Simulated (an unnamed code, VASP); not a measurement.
One calculation of TiSe2, two programs

INCAR

```
PREC = Accurate
ENCUT = 500
EDIFF = 1E-6
ISMEAR = -1
SIGMA = 0.02
LREAL = False
LASPH = True
NELM = 120
ALGO = Normal
ISIF = 2
LWAVE = False
LCHARG = False
GGA = PE
NBANDS = 19
GGA_COMPAT = False
```

File KPOINTS:

```
Automatic mesh
0
Gamma
  6 6 4
```

File POSCAR:

```
TiSe2
1.0
    3.5360000000      0.0000000000      0.0000000000
   -1.7680000000      3.0622658278      0.0000000000
    0.0000000000      0.0000000000      6.0040000000
Se Ti
2 1
Direct
    0.6666666667      0.3333333333      0.7448000000
    0.3333333333      0.6666666667      0.2552000000
    0.0000000000      0.0000000000      0.0000000000
```

input.yaml

```yaml
crystal:
  lattice:
    - [3.536, 0.0, 0.0]
    - [-1.768, 3.0622658278, 0.0]
    - [0.0, 0.0, 6.004]
  atoms:
    - { symbol: Se, position: [0.6666666667, 0.3333333333, 0.7448] }
    - { symbol: Se, position: [0.3333333333, 0.6666666667, 0.2552] }
    - { symbol: Ti, position: [0.0, 0.0, 0.0] }
kpoints:
  mp_grid: { grid: [6, 6, 4] }
scf:
  occupations: { method: fermi_dirac, width: 0.02 }
hamiltonian:
  xc: pbe
  pseudopotentials: { kind: all_electron, lapw: { basis_error: 0.002 } }
output:
  forces: true
  stress: true
  eigenvalues: true
```

Alike in both runs: task single point; functional PBE; k mesh 6 × 6 × 4; occupations fermi-dirac, width 0.02 eV; no spin polarisation.

|  | VASP | unnamed code |
| --- | --- | --- |
| version | VASP 6.6.1 | unnamed code |
| potentials or method | VASP PAW PBE potentials, release 64 (Se, Ti_sv), cutoff 500 eV | all-electron LAPW, scalar-relativistic |

```tsv
	VASP	unnamed code	unnamed code less VASP
gap on the k mesh at the Fermi level (eV)	none	none	-
pressure (GPa)	1.6	1.5	-0.09
traceless stress, the component that is largest in VASP (GPa)	1.29	1.28	-0.003
rms of the force components (eV/Å)	0.057	0.048	-0.0085
```

Atom by atom the forces differ by 0.008 eV/Å (rms over components). A gap of «none» marks a metal or a gap that the smearing closes. The unnamed code ran all-electron here, and VASP with PAW potentials.

Noted on the unnamed code's run: the k mesh is thin for a metal, which can move the energy by tens of meV per atom.

Cost of the runs:

|  | VASP | unnamed code |
| --- | --- | --- |
| wall time | not given | 6.7 s |
| run on | 1 core | 2 threads |
| processor | AMD EPYC 7R43 (Zen 3) | Arm Neoverse V1 |
| launch command | `mpirun -np 1 vasp_std > vasp.out` | `dft run input.yaml --threads 2 --pin off --max-ram 6144MiB --backend cpu --events-out ev --progress --plain --runs-dir out` |

Each run was timed once on a shared host, so it is rough. A run may also have computed things that aren't shown. The unnamed code was a development build. These times show the scale of the cost.
